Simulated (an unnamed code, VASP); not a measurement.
**BAs: VASP beside the unnamed code**

```
B As
1.0
     2.12755    0.00000    0.00000
     0.00000    3.17406    0.00000
     0.00000    0.00000    4.95098
B As
1 1
Direct
  0.00000 0.50000 0.00000
  0.50000 0.50000 0.50000
```

Alike in both runs: task relaxation of cell and atoms; functional revPBE; dispersion D4; k mesh 12 × 8 × 6; occupations fermi-dirac, width 0.05 eV; no spin polarisation.

|  | VASP | unnamed code |
| --- | --- | --- |
| version | VASP 6.6.1 | unnamed code |
| potentials or method | VASP PAW PBE potentials, release 64 (B, As) | unnamed-code PAW |
| plane-wave cutoff (eV) | 600 | 420 |
| valence electrons in the cell | 8 | 18 |

The unnamed code gave:

- gap on the k mesh at the Fermi level, each at its own relaxed structure (eV): none
- relaxed volume (Å³/atom): 13.96
- relaxed cell length with the largest relative difference (Å): 4.266

Problem. What did VASP give for the same quantities?

Solution. gap on the k mesh at the Fermi level, each at its own relaxed structure (eV): none; relaxed volume (Å³/atom): 12.40; relaxed cell length with the largest relative difference (Å): 3.131.

VASP's potentials were made for PBE, not for revPBE. A gap of «none» marks a metal or a gap that the smearing closes. One of these differences is far larger than is usual between the two programs; its cause wasn't traced. VASP's potentials hold 8 valence electrons a cell and the unnamed code's 18, so a difference there can come from the potentials and not from the codes.

Noted on VASP's run: the volume moved by over 15 %. Noted on the unnamed code's run: the volume moved by over 15 %; the plane-wave basis is chosen anew once the cell has moved, so the energies of steps on either side of that aren't comparable.

Time and hardware:

|  | VASP | unnamed code |
| --- | --- | --- |
| wall time | not given | 58 s |
| run on | 1 core | 2 threads |
| processor | Intel Xeon 6975P-C (Granite Rapids) | Arm Neoverse V1 |
| launch command | `mpirun -np 1 vasp_std > vasp.out` | `dft run input.yaml --threads 2 --pin off --max-ram 5632MiB --backend cpu --events-out ev --progress --plain --runs-dir out` |

Each time is that of a single run on a host shared with other jobs, which can slow it. The unnamed code's time covers its whole relaxation, of 25 steps. The unnamed code was a development build.
